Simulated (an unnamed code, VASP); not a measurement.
**La2Cu2Se2O3: VASP beside the unnamed code**

```
CELL_PARAMETERS angstrom
0.00000 4.09468 0.00000
4.09468 0.00000 0.00000
2.04734 2.04734 -9.26848
ATOMIC_POSITIONS crystal
La 0.68344 0.68344 0.63312
La 0.31656 0.31656 0.36688
Cu 0.00000 0.50000 0.00000
Cu 0.50000 0.00000 0.00000
O 0.25000 0.75000 0.50000
O 0.75000 0.25000 0.50000
O 0.50000 0.50000 0.00000
Se 0.09516 0.09516 0.80968
Se 0.90484 0.90484 0.19032
```

Alike in both runs: task single point; functional LDA; k mesh 5 × 5 × 5; no spin polarisation.

```csv
,VASP,unnamed code
version,VASP 6.6.1,unnamed code
potentials or method,"VASP PAW LDA potentials, release 64 (La, Cu, O, Se)",PAW plane waves
plane-wave cutoff (eV),520,420
occupations,"fermi-dirac, width 0.1 eV",fermi-dirac
valence electrons in the cell,74,110
```

The unnamed code gave:

- gap on the k mesh at the Fermi level (eV): none
- pressure (GPa): -8.8
- traceless stress, the component that is largest in VASP (GPa): 0.65
- rms of the force components (eV/Å): 0.129

**Question.** Which values does VASP return?

**Answer.** gap on the k mesh at the Fermi level (eV): none; pressure (GPa): -8.7; traceless stress, the component that is largest in VASP (GPa): 0.55; rms of the force components (eV/Å): 0.121.

LDA's correlation is that of Perdew and Zunger in VASP and of Perdew and Wang (1992) in the unnamed code. Atom by atom the forces differ by 0.009 eV/Å (rms over components). A gap of «none» marks a metal or a gap that the smearing closes. VASP's potentials hold 74 valence electrons a cell and the unnamed code's 110, so a difference there can come from the potentials and not from the codes.

Spin-orbit coupling is off throughout.

Run times:

- unnamed code: 22 s of wall time on 1 thread of an Arm Neoverse V1, started by `dft run input.yaml --threads 1 --pin off --max-ram 2560MiB --backend cpu --events-out ev --progress --plain --runs-dir out`.

Each run was timed once on a host shared with other jobs, which can slow it. A run may also have computed things that aren't shown. The unnamed code was a development build. These times show the scale of the cost.
